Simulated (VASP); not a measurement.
# CF4 in VASP: further runs

Runs on CF4. Level: LDA. Tasks: single point.

Everything below comes from runs of VASP 6.6.1. Logs are shortened: lines on timing, memory, paths and dates and some standing lists are left out, and cuts for length are marked.

**1. The cell of the first run**

The cell holds a disordered packing, 40 atoms: a = 9.286 Å, b = 9.286 Å, c = 9.286 Å, α = 90.00°, β = 90.00°, γ = 90.00°.

**2. Single point, LDA**

INCAR

```
SYSTEM = CF4
ALGO = Normal
EDIFF = 1E-7
ENCUT = 520
ISIF = 2
ISMEAR = -1
LASPH = .TRUE.
LCHARG = .FALSE.
LREAL = Auto
LWAVE = .FALSE.
NBANDS = 154
NELM = 80
PREC = Accurate
SIGMA = 0.02
```

KPOINTS

```
k-points
0
G
  1 1 1
  0 0 0
```

POSCAR

```
CF4
1.0
    9.2862710000      0.0000000000      0.0000000000
    0.0000000000      9.2862710000      0.0000000000
    0.0000000000      0.0000000000      9.2862710000
C F
8 32
Direct
    0.3673481418      0.8938171825      0.6169406450
    0.4704809966      0.5306249179      0.3648590395
    0.5845891037      0.1780726571      0.9575886620
    0.9145384165      0.9470337349      0.5550707269
    0.9552237910      0.6958293462      0.9754234446
    0.1236200616      0.3624636476      0.7105213119
    0.9763076237      0.4159963175      0.3055467714
    0.4725128173      0.6124296372      0.9184670727
    0.3078896544      0.9557221646      0.5041312834
    0.2930855152      0.7776729824      0.6520458048
    0.5010788749      0.8568366722      0.5860627945
    0.3672993213      0.9846840562      0.7263103911
    0.5962415290      0.5955684994      0.3751585733
    0.3874747930      0.6017430951      0.2737441355
    0.4894859624      0.3979213805      0.3180809569
    0.4081469491      0.5278601208      0.4925968924
    0.6912817126      0.2452887784      1.0228192152
    0.6287475912      0.0503503609      0.9136393723
    0.4764304592      0.1623222209      1.0479592218
    0.5419779055      0.2542336505      0.8453658042
    0.9157877803      0.9889001851      0.6906920301
    1.0148716633      1.0171255344      0.4830108460
    0.9402157476      0.8075113366      0.5482197244
    0.7873861567      0.9747166813      0.4983220424
    1.0023857528      0.7585911899      0.8573068167
    1.0010726423      0.7675155628      1.0890273879
    0.8129575124      0.6940805728      0.9748580431
    1.0037717636      0.5624224038      0.9809356645
    0.0173593335      0.2697712794      0.6922475001
    0.0794512666      0.4924414217      0.6731953569
    0.1634585829      0.3627829635      0.8469976698
    0.2342196508      0.3246418593      0.6292974025
    0.8955878903      0.5140602493      0.3688058805
    0.9055878470      0.3599065406      0.1961183360
    1.0963426413      0.4760695748      0.2591997978
    1.0080665237      0.3134259624      0.3987606346
    0.5337566318      0.5876606299      0.7926656110
    0.5103576179      0.7412414046      0.9645951635
    0.3308891096      0.6066158838      0.9044871153
    0.5149609658      0.5138725408      1.0123860577
```

Potentials or basis: VASP PAW LDA potentials, release 64 (C, F).

Run with:

```sh
cat potpaw_LDA.64/C/POTCAR potpaw_LDA.64/F/POTCAR > POTCAR
mpirun -np 1 vasp_gam > vasp.out
```

OUTCAR:

```text
SYSTEM = CF4
   EDIFF = 1E-7
   ENCUT = 520
   ISIF = 2
   ISMEAR = -1
   LASPH = .TRUE.
   LREAL = Auto
   NELM = 80
   PREC = Accurate

 ion  position               nearest neighbor table
   1  0.367  0.894  0.617-   9 1.32  11 1.32  12 1.32  10 1.32
   2  0.470  0.531  0.365-  13 1.32  15 1.32  16 1.32  14 1.32
   3  0.585  0.178  0.958-  19 1.32  17 1.32  18 1.32  20 1.32
   4  0.915  0.947  0.555-  21 1.32  24 1.32  22 1.32  23 1.32
   5  0.955  0.696  0.975-  25 1.32  26 1.32  28 1.32  27 1.32
   6  0.124  0.362  0.711-  31 1.32  29 1.32  30 1.32  32 1.32
   7  0.976  0.416  0.306-  34 1.32  33 1.32  35 1.32  36 1.32
   8  0.473  0.612  0.918-  38 1.32  37 1.32  39 1.32  40 1.32
   9  0.308  0.956  0.504-   1 1.32
  10  0.293  0.778  0.652-   1 1.32
  11  0.501  0.857  0.586-   1 1.32
  12  0.367  0.985  0.726-   1 1.32
  13  0.596  0.596  0.375-   2 1.32
  14  0.387  0.602  0.274-   2 1.32
[... 24 lines left out ...]
  39  0.331  0.607  0.904-   8 1.32
  40  0.515  0.514  0.012-   8 1.32

  LATTYP: Found a simple cubic cell.
 ALAT       =     9.2862710000

  Lattice vectors:

 A1 = (   9.2862710000,   0.0000000000,   0.0000000000)
 A2 = (   0.0000000000,   9.2862710000,   0.0000000000)
 A3 = (   0.0000000000,   0.0000000000,   9.2862710000)

Analysis of symmetry for initial positions (statically):
=====================================================================
 Subroutine PRICEL returns:
 Original cell was already a primitive cell.

 Routine SETGRP: Setting up the symmetry group for a
 simple cubic supercell.

 Subroutine GETGRP returns: Found  1 space group operations
 (whereof  1 operations were pure point group operations)
 out of a pool of 48 trial point group operations.

The static configuration has the point symmetry C_1 .

Analysis of symmetry for dynamics (positions and initial velocities):
=====================================================================
 Subroutine PRICEL returns:
 Original cell was already a primitive cell.

 Routine SETGRP: Setting up the symmetry group for a
 simple cubic supercell.

 Subroutine GETGRP returns: Found  1 space group operations
 (whereof  1 operations were pure point group operations)
 out of a pool of 48 trial point group operations.

The dynamic configuration has the point symmetry C_1 .

 Subroutine INISYM returns: Found  1 space group operations
 (whereof  1 operations are pure point group operations),
 and found     1 'primitive' translations

----------------------------------------------------------------------------------------

                                     Primitive cell

  volume of cell :     800.8000

  direct lattice vectors                    reciprocal lattice vectors
     9.286271000  0.000000000  0.000000000     0.107685852  0.000000000  0.000000000
     0.000000000  9.286271000  0.000000000     0.000000000  0.107685852  0.000000000
     0.000000000  0.000000000  9.286271000     0.000000000  0.000000000  0.107685852

  length of vectors
     9.286271000  9.286271000  9.286271000     0.107685852  0.107685852  0.107685852

  position of ions in fractional coordinates (direct lattice)
     0.367348142  0.893817183  0.616940645
     0.470480997  0.530624918  0.364859039
     0.584589104  0.178072657  0.957588662
     0.914538417  0.947033735  0.555070727
     0.955223791  0.695829346  0.975423445
     0.123620062  0.362463648  0.710521312
[... 32 lines left out ...]
     0.330889110  0.606615884  0.904487115
     0.514960966  0.513872541  0.012386058

  ion indices of the primitive-cell ions
   primitive index   ion index
                 1           1
                 2           2
                 3           3
                 4           4
                 5           5
                 6           6
[... 32 lines left out ...]
                39          39
                40          40

----------------------------------------------------------------------------------------

 KPOINTS: k-points

Automatic generation of k-mesh.
 Grid dimensions read from file:
 generate k-points for:    1    1    1

 Generating k-lattice:

  Cartesian coordinates                     Fractional coordinates (reciprocal lattice)
     0.107685852  0.000000000  0.000000000     1.000000000  0.000000000  0.000000000
     0.000000000  0.107685852  0.000000000     0.000000000  1.000000000  0.000000000
     0.000000000  0.000000000  0.107685852     0.000000000  0.000000000  1.000000000

  Length of vectors
     0.107685852  0.107685852  0.107685852

  Shift w.r.t. Gamma in fractional coordinates (k-lattice)
     0.000000000  0.000000000  0.000000000

 Subroutine IBZKPT returns following result:
 ===========================================

 Found      1 irreducible k-points:

 Following reciprocal coordinates:
            Coordinates               Weight
  0.000000  0.000000  0.000000      1.000000
   k-points           NKPTS =      1   k-points in BZ     NKDIM =      1   number of bands    NBANDS=    154
   number of dos      NEDOS =    301   number of ions     NIONS =     40
   total plane-waves  NPLWV = 343000
   dimension x,y,z NGX =    70 NGY =   70 NGZ =   70
   dimension x,y,z NGXF=   140 NGYF=  140 NGZF=  140
   ions per type =               8  32
   NGX,Y,Z   is equivalent  to a cutoff of  12.53, 12.53, 12.53 a.u.
   NGXF,Y,Z  is equivalent  to a cutoff of  25.06, 25.06, 25.06 a.u.
 SYSTEM =  CF4
   PREC   = accura    normal or accurate (medium, high low for compatibility)
   ISTART =      0    job   : 0-new  1-cont  2-samecut
   ICHARG =      2    charge: 1-file 2-atom 10-const
   ISPIN  =      1    spin polarized calculation?
   LNONCOLLINEAR =      F non collinear calculations
   LSORBIT =      F    spin-orbit coupling
   LASPH  =      T    aspherical Exc in radial PAW
   ENCUT  =  520.0 eV  38.22 Ry    6.18 a.u.  17.27 17.27 17.27*2*pi/ulx,y,z
   NELM   =     80;   NELMIN=  2; NELMDL= -5     # of ELM steps
   EDIFF  = 0.1E-06   stopping-criterion for ELM
   LREAL  =      T    real-space projection
   EDIFFG = 0.1E-05   stopping-criterion for IOM
   NSW    =      0    number of steps for IOM
   IBRION =     -1    ionic relax: 0-MD 1-quasi-New 2-CG
   NFREE  =      0    steps in history (QN), initial steepest desc. (CG)
   ISIF   =      2    stress and relaxation
   ISYM   =      2    0-nonsym 1-usesym 2-fastsym
   POTIM  = 0.5000    time-step for ionic-motion
   TEBEG  =    0.0;   TEEND  =   0.0 temperature during run
   PSTRESS=    0.0 pullay stress
   NELECT =     256.0000    total number of electrons
   NUPDOWN=      -1.0000    fix difference up-down
   EMIN   =  10.00;   EMAX   =-10.00  energy-range for DOS
   EFERMI =   0.00;   METHOD = LEGACY
   ISMEAR =    -1;   SIGMA  =   0.02  broadening in eV -4-tet -1-fermi 0-gaus
   EFERMI_NEDOS =   21; number of points for ismear=-14 and -15
   IALGO  =     38    algorithm
   IMIX   =      4    mixing-type and parameters
     AMIX     =   0.40;   BMIX     =  1.00
     AMIX_MAG =   1.60;   BMIX_MAG =  1.00
  volume/ion in A,a.u.               =      20.02       135.10
  Fermi-wavevector in a.u.,A,eV,Ry     =   1.119387  2.115334 17.048461  1.253027
  Thomas-Fermi vector in A             =   2.256025
   LORBIT       =      0    0 simple, 1 ext, 2 COOP (PROOUT), +10 PAW based schemes
   GGA     = CA    functional components
   LHFCALC =     F    Hartree Fock is set to
   AEXX    =    0.0000 exact exchange contribution
   IVDW    =     0    specifies the selected vdW correction
   LEPSILON=     F    determine dielectric tensor
   LRPA    =     F    only Hartree local field effects (RPA)
 non-spin polarized calculation
  energy-cutoff  :      520.00
  volume of cell :      800.80
 maximum number of plane-waves:     10816
 NGX is ok and might be reduce to    70
   NGX = 35   NGY = 35   NGZ = 35

 number of electron     256.0000016 magnetization

 Free energy of the ion-electron system (eV)
  ---------------------------------------------------
  ext. energy  EPLUGINS =         0.00000000
  ---------------------------------------------------
  free energy    TOTEN  =      -227.11963997 eV

  energy without entropy =     -227.11963997  energy(sigma->0) =     -227.11963997

 E-fermi :  -6.3667     XC(G=0):  -6.4704

 val. band max:       -6.9415843603   @ k =   0.0000   0.0000   0.0000
 cond. band min:       1.9169792419   @ k =   0.0000   0.0000   0.0000
 fundamental gap:      8.8585636022
 Fermi energy:        -6.3667030812

 k-point     1 :       0.0000    0.0000    0.0000
  band No.  band energies     occupation
      1     -31.5598      2.00000
      2     -31.5503      2.00000
      3     -31.5253      2.00000
      4     -31.5122      2.00000
      5     -31.4805      2.00000
      6     -31.4631      2.00000
[... 132 lines left out ...]
    139       5.1744      0.00000
    140       5.1823      0.00000
 [bands above 140 left out]

------------------------ aborting loop because EDIFF is reached ----------------------------------------

  FORCE on cell =-STRESS in cart. coord.  units (eV):
  Direction    XX          YY          ZZ          XY          YZ          ZX
  --------------------------------------------------------------------------------------
  -------------------------------------------------------------------------------------
  Total        4.2849300      4.6665393      4.6849953      0.0282525     -0.0942943     -0.1638009
  in kB        8.5729492      9.3364429      9.3733683      0.0565253     -0.1886565     -0.3277198
  external PRESSURE =       9.0942535 kB  Pullay stress =       0.0000000 kB

 VOLUME and BASIS-vectors are now :
 -----------------------------------------------------------------------------
  energy-cutoff  :      520.00
  volume of cell :      800.80
      direct lattice vectors                 reciprocal lattice vectors
     9.286271000  0.000000000  0.000000000     0.107685852  0.000000000  0.000000000
     0.000000000  9.286271000  0.000000000     0.000000000  0.107685852  0.000000000
     0.000000000  0.000000000  9.286271000     0.000000000  0.000000000  0.107685852

 POSITION                                       TOTAL-FORCE (eV/Angst)
 -----------------------------------------------------------------------------------
      3.41129      8.30023      5.72908         0.018354     -0.017535      0.017273
      4.36901      4.92753      3.38818        -0.045490      0.016717     -0.014695
      5.42865      1.65363      8.89243        -0.001207      0.002007     -0.025138
      8.49265      8.79441      5.15454         0.006856      0.000028     -0.024919
      8.87047      6.46166      9.05805        -0.021331     -0.026854      0.009362
      1.14797      3.36594      6.59809         0.061793     -0.046144     -0.014137
[... 32 lines left out ...]
      3.07273      5.63320      8.39931        -0.351802     -0.034926     -0.016556
      4.78207      4.77196      0.11502         0.119241     -0.250853      0.227549
 -----------------------------------------------------------------------------------
    total drift:                               -0.020641     -0.003127     -0.009315

  FREE ENERGIE OF THE ION-ELECTRON SYSTEM (eV)
  ---------------------------------------------------
  free  energy   TOTEN  =      -227.1196399682 eV

  energy  without entropy=     -227.1196399682  energy(sigma->0) =     -227.11963997
```

It took 2.3 min on 1 thread of Intel Xeon Platinum 8488C (Sapphire Rapids), shared host; peak memory 0.49 GiB.

What came out:

| Quantity | Value |
| --- | --- |
| Free energy | -227.1196 eV |
| Pressure | 0.9 GPa |
| Largest force | 0.579 eV/Å |
| Band gap on the k mesh | 8.86 eV |

Forces in eV/Å, atoms in the order of the input:
```
C    0.018 -0.018  0.017
C   -0.045  0.017 -0.015
C   -0.001  0.002 -0.025
C    0.007  0.000 -0.025
C   -0.021 -0.027  0.009
C    0.062 -0.046 -0.014
C    0.027 -0.004  0.011
C   -0.038 -0.073  0.019
F   -0.216  0.227 -0.435
F   -0.258 -0.393  0.137
F    0.458 -0.144 -0.097
F    0.021  0.321  0.407
F    0.477  0.270  0.023
F   -0.277  0.249 -0.295
F    0.043 -0.475 -0.175
F   -0.210 -0.017  0.439
F    0.416  0.265  0.238
F    0.168 -0.482 -0.160
F   -0.438 -0.060  0.346
F   -0.170  0.281 -0.422
F   -0.004  0.167  0.541
F    0.370  0.273 -0.269
F    0.099 -0.531 -0.026
F   -0.496  0.093 -0.224
F    0.184  0.229 -0.455
F    0.165  0.259  0.426
F   -0.516  0.012 -0.012
F    0.164 -0.483  0.021
F   -0.316 -0.311 -0.011
F   -0.103  0.437 -0.113
F    0.114 -0.029  0.362
F    0.285 -0.106 -0.223
F   -0.317  0.409  0.259
F   -0.281 -0.217 -0.444
F    0.474  0.237 -0.170
F    0.118 -0.390  0.364
F    0.161 -0.111 -0.399
F    0.109  0.456  0.178
F   -0.352 -0.035 -0.017
F    0.119 -0.251  0.228
```

Levels at points of the mesh, in eV from the valence-band top:
| k point | band 126 | band 127 | band 128 | band 129 | band 130 | band 131 |
| --- | --- | --- | --- | --- | --- | --- |
| (0.00, 0.00, 0.00) | -0.04 | -0.03 | 0.00 | 8.86 | 10.67 | 10.71 |

Caveat: the k points lie up to 0.68 Å⁻¹ apart.

(Continued in part 2 of 3.)
